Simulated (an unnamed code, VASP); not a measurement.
## Two plane-wave programs on Ti

Contents of INCAR:

```
PREC = Accurate ; ENCUT = 500
EDIFF = 1E-6 ; ISMEAR = 0
SIGMA = 0.15 ; LREAL = F
LASPH = T ; NELM = 120
ALGO = Normal ; ISIF = 2
LWAVE = F ; LCHARG = F
GGA = PE ; NBANDS = 25
GGA_COMPAT = F
```

File KPOINTS:

```
regular mesh
0
Gamma
  12 12 14
```

POSCAR

```
Ti
1.0
    4.5790987804      0.0000000000      0.0000000000
   -2.2895493902      3.9656158702      0.0000000000
    0.0000000000      0.0000000000      2.8317615649
Ti
3
Direct
   -0.0190008318     -0.0380016635      0.0000000000
    0.3428337492      0.6856674984      0.5000000000
    0.6761670825      0.3523341651      0.5000000000
```

Input for the unnamed code:

```yaml
crystal:
  lattice:
    - [4.5790987804, 0.0, 0.0]
    - [-2.2895493902, 3.9656158702, 0.0]
    - [0.0, 0.0, 2.8317615649]
  atoms:
    - { symbol: Ti, position: [-0.0190008318, -0.0380016635, 0.0] }
    - { symbol: Ti, position: [0.3428337492, 0.6856674984, 0.5] }
    - { symbol: Ti, position: [0.6761670825, 0.3523341651, 0.5] }
basis:
  ecutwfc: 520.0
kpoints:
  mp_grid: { grid: [12, 12, 14] }
hamiltonian:
  xc: pbe
  pseudopotentials: { kind: paw, paw: { folder: soft_1 } }
scf:
  occupations: { method: gaussian, width: 0.15 }
output:
  forces: true
  stress: true
  eigenvalues: true
  write_density: true
  write_potential: true
  elf: true
  volumetric_format: npy
```

Change from the starting cell: mode 6 frozen in at -0.151 Å, equal normal strain along x, y and z +0.0000.

Alike in both runs: task single point; functional PBE; k mesh 12 × 12 × 14; occupations gaussian, width 0.15 eV; no spin polarisation.

|  | VASP | unnamed code |
| --- | --- | --- |
| version | VASP 6.6.1 | unnamed code |
| potentials or method | VASP PAW PBE potentials, release 64 (Ti_sv) | scalar-relativistic, plane waves, PAW |
| plane-wave cutoff (eV) | 500 | 520 |
| valence electrons in the cell | 36 | 36 |

```tsv
	VASP	unnamed code	unnamed code less VASP
gap on the k mesh at the Fermi level (eV)	none	none	-
pressure (GPa)	1.1	1.3	+0.24
traceless stress, the component that is largest in VASP (GPa)	1.26	1.27	+0.004
rms of the force components (eV/Å)	0.372	0.375	+0.0031
```

Atom by atom the forces differ by 0.003 eV/Å (rms over components). A gap of «none» marks a metal or a gap that the smearing closes.

Time and hardware:

|  | unnamed code | VASP |
| --- | --- | --- |
| wall time | 64 s | not given |
| run on | 2 threads | 1 core |
| processor | Arm Neoverse N1 | virtual AMD Turin |
| launch command | `dft run input.yaml --threads 2 --pin off --max-ram 4096MiB --backend cpu --events-out ev --progress --plain --runs-dir out` | `mpirun -np 1 vasp_std > vasp.out` |

Each run was timed once on a host shared with other jobs, which can slow it. A run may also have computed things that aren't shown. The unnamed code was a development build. These times show the scale of the cost.
